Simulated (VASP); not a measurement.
BaTiO3:

```
CELL_PARAMETERS angstrom
2.82737 1.63238 2.31839
-2.82737 1.63238 2.31839
0.00000 -3.26476 2.31839
ATOMIC_POSITIONS crystal
Ba 0.00000 0.00000 0.00000
Ti 0.48450 0.48450 0.48450
O 0.50860 0.50860 0.01750
O 0.01750 0.50860 0.50860
O 0.50860 0.01750 0.50860
```

Base run:

| Property | Result |
| --- | --- |
| Program | VASP 6.6.1 |
| Functional | PBEsol |
| Potentials or basis | VASP PAW PBE potentials, release 64 (Ba_sv, Ti_sv, O_h) |
| Cutoff | 1340 eV |
| k mesh | 4 × 4 × 4, shifted |
| Occupations | gaussian, width 0.01 eV |
| Spin | no spin polarisation |

Its results: band gap on the k mesh 2.75 eV (least direct gap 3.04 eV); pressure 0.4 GPa; largest force 0.170 eV/Å.

Question: After a change of settings the same cell gave: band gap on the k mesh 3.18 eV (least direct gap 3.47 eV); pressure 3.8 GPa; largest force 0.287 eV/Å. Which change was it?
A. functional from PBEsol to revPBE
B. functional from PBEsol to r2SCAN; cutoff from 1340 eV to 1480 eV
C. functional from PBEsol to RPBE

Answer: B.

Caveats: the PAW data sets were made with another functional, which shifts forces and pressure a little; spin-orbit coupling is left out, which moves the levels of the heavy elements; a shifted mesh leaves out Γ, where band edges can lie; the cell stands under pressure (at least some runs).

Wall time of the runs with 5 atoms in the input: PBEsol single point, 67 s; revPBE single point, 74 s; RPBE single point, 92 s; r2SCAN single point, 3.9 min. They ran on one MPI rank of various AMD EPYC and Intel Xeon processors. Launch command: `mpirun -np 1 vasp_std > vasp.out`. The times give a sense of scale, and aren't a controlled comparison. The hosts were shared, so the times are rough.
